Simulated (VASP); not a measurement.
# ScAg3B2 (P-6m2) in VASP: single point with PBE

Aim: the single point of ScAg3B2 with PBE.

Everything below comes from runs of VASP 6.6.1. Logs are shortened: lines on timing, memory, paths and dates and some standing lists are left out, and cuts for length are marked.

**1. The cell of the first run**

Symmetry: P-6m2, No. 187, hexagonal system. The conventional cell has a = 4.544 Å, b = 4.544 Å, c = 5.767 Å, α = 90.00°, β = 90.00°, γ = 120.00°. Within 3.5 Å of Sc (site symmetry -6m2) lie 9 Ag at 2.62 to 3.03 Å and 6 B at 3.36 Å. Ag (site symmetry -6m2) has 2 B at 2.11 Å and 3 Sc at 2.62 Å within 2.8 Å. Within 3.5 Å of Ag (site symmetry 3m) lie 6 B at 2.69 to 3.39 Å and 5 Ag at 2.74 to 3.03 Å and 3 Sc at 3.03 Å. Within 2.2 Å of B (site symmetry 3m) lie 1 B at 1.55 Å and 1 Ag at 2.11 Å.

The cell was generated, and may not be a known phase.

**2. Single point, PBE**

Contents of INCAR:

```
SYSTEM = ScAg3B2
ALGO = Normal
EDIFF = 1E-6
ENCUT = 500
GGA = PE
GGA_COMPAT = .FALSE.
ISIF = 2
ISMEAR = 0
LASPH = .TRUE.
LCHARG = .FALSE.
LREAL = .FALSE.
LWAVE = .FALSE.
NBANDS = 34
NELM = 120
PREC = Accurate
SIGMA = 0.2
```

Contents of KPOINTS:

```
k-points
0
G
  4 4 3
  0 0 0
```

Contents of POSCAR:

```
ScAg3B2
1.0
    4.5435446572      0.0000000031      0.0000000000
   -2.2717723313      3.9348250948      0.0000000000
    0.0000000000      0.0000000000      5.7672354970
Sc Ag B
1 3 2
Direct
    0.3333333333      0.6666666667      0.5000000000
    0.6666666667      0.3333333333      0.5000000000
    0.0000000000      0.0000000000      0.7623730153
    0.0000000000      0.0000000000      0.2376269847
    0.6666666667      0.3333333333      0.8652707471
    0.6666666667      0.3333333333      0.1347292529
```

Potentials or basis: VASP PAW PBE potentials, release 64 (Sc_sv, Ag, B).

Started as:

```sh
> cat potpaw_PBE.64/Sc_sv/POTCAR potpaw_PBE.64/Ag/POTCAR potpaw_PBE.64/B/POTCAR > POTCAR
> mpirun -np 1 vasp_std > vasp.out
```

OUTCAR:

```text
SYSTEM = ScAg3B2
   EDIFF = 1E-6
   ENCUT = 500
   GGA = PE
   ISIF = 2
   ISMEAR = 0
   LASPH = .TRUE.
   LREAL = .FALSE.
   NELM = 120
   PREC = Accurate

 ion  position               nearest neighbor table
   1  0.333  0.667  0.500-   2 2.62   2 2.62   2 2.62   4 3.03   3 3.03   4 3.03   3 3.03   4 3.03
                             3 3.03
   2  0.667  0.333  0.500-   5 2.11   6 2.11   1 2.62   1 2.62   1 2.62   4 3.03   3 3.03   3 3.03
                             4 3.03   3 3.03   4 3.03
   3  0.000  0.000  0.762-   5 2.69   5 2.69   5 2.69   4 2.74   4 3.03   1 3.03   2 3.03   2 3.03
                             1 3.03   2 3.03   1 3.03
   4  0.000  0.000  0.238-   6 2.69   6 2.69   6 2.69   3 2.74   3 3.03   2 3.03   1 3.03   2 3.03
                             1 3.03   2 3.03   1 3.03
   5  0.667  0.333  0.865-   6 1.55   2 2.11   3 2.69   3 2.69   3 2.69
   6  0.667  0.333  0.135-   5 1.55   2 2.11   4 2.69   4 2.69   4 2.69

  LATTYP: Found a hexagonal cell.
 ALAT       =     4.5435446572
 C/A-ratio  =     1.2693251486

  Lattice vectors:

 A1 = (   4.5435446572,   0.0000000031,   0.0000000000)
 A2 = (  -2.2717723313,   3.9348250948,   0.0000000000)
 A3 = (   0.0000000000,   0.0000000000,   5.7672354970)

Analysis of symmetry for initial positions (statically):
=====================================================================
 Subroutine PRICEL returns:
 Original cell was already a primitive cell.

 Routine SETGRP: Setting up the symmetry group for a
 hexagonal supercell.

 Subroutine GETGRP returns: Found 12 space group operations
 (whereof 12 operations were pure point group operations)
 out of a pool of 24 trial point group operations.

The static configuration has the point symmetry D_3h.

Analysis of symmetry for dynamics (positions and initial velocities):
=====================================================================
 Subroutine PRICEL returns:
 Original cell was already a primitive cell.

 Routine SETGRP: Setting up the symmetry group for a
 hexagonal supercell.

 Subroutine GETGRP returns: Found 12 space group operations
 (whereof 12 operations were pure point group operations)
 out of a pool of 24 trial point group operations.

The dynamic configuration has the point symmetry D_3h.

 Subroutine INISYM returns: Found 12 space group operations
 (whereof 12 operations are pure point group operations),
 and found     1 'primitive' translations

----------------------------------------------------------------------------------------

                                     Primitive cell

  volume of cell :     103.1069

  direct lattice vectors                    reciprocal lattice vectors
     4.543544657  0.000000003  0.000000000     0.220092477  0.127070451  0.000000000
    -2.271772331  3.934825095  0.000000000    -0.000000000  0.254140902  0.000000000
     0.000000000  0.000000000  5.767235497     0.000000000  0.000000000  0.173393301

  length of vectors
     4.543544657  4.543544657  5.767235497     0.254140902  0.254140902  0.173393301

  position of ions in fractional coordinates (direct lattice)
     0.333333333  0.666666667  0.500000000
     0.666666667  0.333333333  0.500000000
     0.000000000  0.000000000  0.762373015
     0.000000000  0.000000000  0.237626985
     0.666666667  0.333333333  0.865270747
     0.666666667  0.333333333  0.134729253

  ion indices of the primitive-cell ions
   primitive index   ion index
                 1           1
                 2           2
                 3           3
                 4           4
                 5           5
                 6           6

----------------------------------------------------------------------------------------

 KPOINTS: k-points

Automatic generation of k-mesh.
 Grid dimensions read from file:
 generate k-points for:    4    4    3

 Generating k-lattice:

  Cartesian coordinates                     Fractional coordinates (reciprocal lattice)
     0.055023119  0.031767613  0.000000000     0.250000000  0.000000000  0.000000000
    -0.000000000  0.063535226  0.000000000    -0.000000000  0.250000000  0.000000000
     0.000000000  0.000000000  0.057797767     0.000000000  0.000000000  0.333333333

  Length of vectors
     0.063535226  0.063535226  0.057797767

  Shift w.r.t. Gamma in fractional coordinates (k-lattice)
     0.000000000  0.000000000  0.000000000

 Subroutine IBZKPT returns following result:
 ===========================================

 Found      8 irreducible k-points:

 Following reciprocal coordinates:
            Coordinates               Weight
  0.000000  0.000000  0.000000      1.000000
  0.250000 -0.000000  0.000000      6.000000
  0.500000 -0.000000  0.000000      3.000000
  0.250000  0.250000  0.000000      6.000000
  0.000000  0.000000  0.333333      2.000000
  0.250000 -0.000000  0.333333     12.000000
  0.500000 -0.000000  0.333333      6.000000
  0.250000  0.250000  0.333333     12.000000
   k-points           NKPTS =      8   k-points in BZ     NKDIM =      8   number of bands    NBANDS=     34
   number of dos      NEDOS =    301   number of ions     NIONS =      6
   total plane-waves  NPLWV =  54432
   dimension x,y,z NGX =    36 NGY =   36 NGZ =   42
   dimension x,y,z NGXF=    72 NGYF=   72 NGZF=   84
   ions per type =               1   3   2
   NGX,Y,Z   is equivalent  to a cutoff of  13.17, 13.17, 12.11 a.u.
   NGXF,Y,Z  is equivalent  to a cutoff of  26.34, 26.34, 24.21 a.u.
 SYSTEM =  ScAg3B2
   PREC   = accura    normal or accurate (medium, high low for compatibility)
   ISTART =      0    job   : 0-new  1-cont  2-samecut
   ICHARG =      2    charge: 1-file 2-atom 10-const
   ISPIN  =      1    spin polarized calculation?
   LNONCOLLINEAR =      F non collinear calculations
   LSORBIT =      F    spin-orbit coupling
   LASPH  =      T    aspherical Exc in radial PAW
   ENCUT  =  500.0 eV  36.75 Ry    6.06 a.u.   8.28  8.28 10.51*2*pi/ulx,y,z
   NELM   =    120;   NELMIN=  2; NELMDL= -5     # of ELM steps
   EDIFF  = 0.1E-05   stopping-criterion for ELM
   LREAL  =      F    real-space projection
   EDIFFG = 0.1E-04   stopping-criterion for IOM
   NSW    =      0    number of steps for IOM
   IBRION =     -1    ionic relax: 0-MD 1-quasi-New 2-CG
   NFREE  =      0    steps in history (QN), initial steepest desc. (CG)
   ISIF   =      2    stress and relaxation
   ISYM   =      2    0-nonsym 1-usesym 2-fastsym
   POTIM  = 0.5000    time-step for ionic-motion
   TEBEG  =    0.0;   TEEND  =   0.0 temperature during run
   PSTRESS=    0.0 pullay stress
   NELECT =      50.0000    total number of electrons
   NUPDOWN=      -1.0000    fix difference up-down
   EMIN   =  10.00;   EMAX   =-10.00  energy-range for DOS
   EFERMI =   0.00;   METHOD = LEGACY
   ISMEAR =     0;   SIGMA  =   0.20  broadening in eV -4-tet -1-fermi 0-gaus
   EFERMI_NEDOS =   21; number of points for ismear=-14 and -15
   IALGO  =     38    algorithm
   IMIX   =      4    mixing-type and parameters
     AMIX     =   0.40;   BMIX     =  1.00
     AMIX_MAG =   1.60;   BMIX_MAG =  1.00
  volume/ion in A,a.u.               =      17.18       115.97
  Fermi-wavevector in a.u.,A,eV,Ry     =   1.286181  2.430530 22.507606  1.654262
  Thomas-Fermi vector in A             =   2.418271
   LORBIT       =      0    0 simple, 1 ext, 2 COOP (PROOUT), +10 PAW based schemes
   GGA     = PE    functional components
   LHFCALC =     F    Hartree Fock is set to
   AEXX    =    0.0000 exact exchange contribution
   IVDW    =     0    specifies the selected vdW correction
   LEPSILON=     F    determine dielectric tensor
   LRPA    =     F    only Hartree local field effects (RPA)
 non-spin polarized calculation
 Gauss-broadening in eV      SIGMA  =   0.20
  energy-cutoff  :      500.00
  volume of cell :      103.11
 maximum number of plane-waves:      2667
 NGX is ok and might be reduce to    36

 number of electron      50.0000004 magnetization

 Free energy of the ion-electron system (eV)
  ---------------------------------------------------
  ext. energy  EPLUGINS =         0.00000000
  ---------------------------------------------------
  free energy    TOTEN  =       -25.01494387 eV

  energy without entropy =      -24.97767691  energy(sigma->0) =      -24.99631039

 E-fermi :   5.7807     XC(G=0): -10.7102

 val. band max:        5.6312891008   @ k =   0.2500  -0.0000   0.0000
 cond. band min:       5.7863939918   @ k =   0.0000   0.0000   0.0000
 fundamental gap:      0.1551048911
 Fermi energy:         5.7806905546

 k-point     1 :       0.0000    0.0000    0.0000
  band No.  band energies     occupation
      1     -44.7930      2.00000
      2     -23.5710      2.00000
      3     -23.3591      2.00000
      4     -23.3591      2.00000
      5      -3.7729      2.00000
      6      -1.3063      2.00000
[... 26 lines left out ...]
     33      10.3244      0.00000
     34      10.3244      0.00000

 k-point     2 :       0.2500   -0.0000    0.0000
  band No.  band energies     occupation
      1     -44.7925      2.00000
      2     -23.5707      2.00000
      3     -23.3638      2.00000
      4     -23.3582      2.00000
      5      -3.5315      2.00000
      6      -1.0907      2.00000
[... 26 lines left out ...]
     33      10.2595      0.00000
     34      10.5183      0.00000

 k-point     3 :       0.5000   -0.0000    0.0000
  band No.  band energies     occupation
      1     -44.7920      2.00000
      2     -23.5705      2.00000
      3     -23.3684      2.00000
      4     -23.3573      2.00000
      5      -3.2887      2.00000
      6      -0.8871      2.00000
[... 26 lines left out ...]
     33      10.1696      0.00000
     34      10.2272      0.00000
[... 112 lines left out ...]
 k-point     7 :       0.5000   -0.0000    0.3333
  band No.  band energies     occupation
      1     -44.7920      2.00000
      2     -23.5706      2.00000
      3     -23.3684      2.00000
      4     -23.3573      2.00000
      5      -2.9050      2.00000
      6      -1.7240      2.00000
[... 26 lines left out ...]
     33       9.9924      0.00000
     34      10.4343      0.00000

 k-point     8 :       0.2500    0.2500    0.3333
  band No.  band energies     occupation
      1     -44.7920      2.00000
      2     -23.5706      2.00000
      3     -23.3668      2.00000
      4     -23.3588      2.00000
      5      -2.9093      2.00000
      6      -1.7205      2.00000
[... 26 lines left out ...]
     33      10.2983      0.00000
     34      10.7624      0.00000

------------------------ aborting loop because EDIFF is reached ----------------------------------------

  FORCE on cell =-STRESS in cart. coord.  units (eV):
  Direction    XX          YY          ZZ          XY          YZ          ZX
  --------------------------------------------------------------------------------------
  -------------------------------------------------------------------------------------
  Total        0.0617485      0.0617485     -0.0801487     -0.0000000     -0.0000000      0.0000000
  in kB        0.9595088      0.9595088     -1.2454303     -0.0000000     -0.0000000      0.0000000
  external PRESSURE =       0.2245291 kB  Pullay stress =       0.0000000 kB

 VOLUME and BASIS-vectors are now :
 -----------------------------------------------------------------------------
  energy-cutoff  :      500.00
  volume of cell :      103.11
      direct lattice vectors                 reciprocal lattice vectors
     4.543544657  0.000000003  0.000000000     0.220092477  0.127070451  0.000000000
    -2.271772331  3.934825095  0.000000000    -0.000000000  0.254140902  0.000000000
     0.000000000  0.000000000  5.767235497     0.000000000  0.000000000  0.173393301

 POSITION                                       TOTAL-FORCE (eV/Angst)
 -----------------------------------------------------------------------------------
     -0.00000      2.62322      2.88362        -0.000000      0.000000      0.000000
      2.27177      1.31161      2.88362         0.000000     -0.000000      0.000000
      0.00000      0.00000      4.39678        -0.000000      0.000000      0.000469
      0.00000      0.00000      1.37045        -0.000000      0.000000     -0.000469
      2.27177      1.31161      4.99022        -0.000000      0.000000     -0.015270
      2.27177      1.31161      0.77702        -0.000000      0.000000      0.015270
 -----------------------------------------------------------------------------------
    total drift:                                0.000001     -0.000000     -0.000000

  FREE ENERGIE OF THE ION-ELECTRON SYSTEM (eV)
  ---------------------------------------------------
  free  energy   TOTEN  =       -25.0149438711 eV

  energy  without entropy=      -24.9776769087  energy(sigma->0) =      -24.99631039
```

Wall time 50 s (1 thread of Intel Xeon (Emerald Rapids), shared host); peak memory 0.23 GiB.

What came out:

```
Free energy            : -25.0149 eV
Pressure               : 0.0 GPa
Largest force          : 0.015 eV/Å
Band gap on the k mesh : zero (bands 25 and 26 overlap by 0.40 eV)
```

Forces in eV/Å, atoms in the order of the input:
```
Sc   0.000  0.000  0.000
Ag   0.000  0.000  0.000
Ag   0.000  0.000  0.000
Ag   0.000  0.000  0.000
B    0.000  0.000 -0.015
B    0.000  0.000  0.015
```

Levels at points of the mesh, in eV from the Fermi level:
```
           k point  band 23  band 24  band 25  band 26  band 27  band 28
(0.00, 0.00, 0.00)    -1.00    -1.00     0.01     1.15     1.15     1.24
(0.50, 0.00, 0.00)    -3.07    -1.73    -0.64     0.58     0.77     1.32
```

Caveat: the k points lie up to 0.40 Å⁻¹ apart.

The gap in the log of VASP goes by the Fermi energy; the results here count the filled bands.